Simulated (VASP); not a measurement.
Zr3TiN4: single point with r2SCAN

Crystal: Zr3TiN4.

```xyz
8
Lattice="4.5273 0.0000 0.0000 0.0000 4.5273 0.0000 0.0000 0.0000 4.5273" Properties=species:S:1:pos:R:3 pbc="T T T"
Zr    0.0000    0.0000    2.2636
Zr    2.2636    0.0000    0.0000
Zr    0.0000    2.2636    0.0000
Ti    2.2636    2.2636    2.2636
N     2.2636    2.2636    0.0000
N     0.0000    2.2636    2.2636
N     2.2636    0.0000    2.2636
N     0.0000    0.0000    0.0000
```

| Property | Result |
| --- | --- |
| Program | VASP 6.6.1 |
| Task | single point |
| Functional | r2SCAN |
| Potentials or basis | VASP PAW PBE potentials, release 64 (Zr_sv, Ti_sv, N) |
| Cutoff | 520 eV |
| k mesh | 8 × 8 × 8 |
| Occupations | gaussian, width 0.1 eV |
| Spin | no spin polarisation |

The pressure is -1.2 GPa. The band gap on the k mesh is zero (bands 34 and 35 overlap by 4.17 eV).

Levels at points of the mesh, in eV from the Fermi level:
| k point | band 31 | band 32 | band 33 | band 34 | band 35 | band 36 | band 37 | band 38 |
| --- | --- | --- | --- | --- | --- | --- | --- | --- |
| (0.00, 0.00, 0.00) | -3.23 | -3.23 | -2.79 | -2.79 | -2.79 | -0.41 | -0.41 | -0.41 |
| (0.50, 0.00, 0.00) | -3.57 | -3.57 | -2.22 | -1.93 | 0.62 | 0.62 | 1.23 | 1.38 |
| (0.50, 0.50, 0.00) | -4.69 | -4.69 | 0.76 | 0.76 | 1.38 | 1.80 | 1.93 | 1.97 |
| (0.50, 0.50, 0.50) | -5.36 | -5.36 | 1.38 | 1.38 | 1.38 | 3.29 | 3.29 | 3.42 |

It took 9.9 min on 1 thread of Intel(R) Xeon(R) Platinum 8259CL CPU @ 2.50GHz (Skylake/Cascade Lake), on a shared host, peak memory 0.29 GiB.

Caveat: the PAW data sets were made with another functional, which shifts forces and pressure a little.
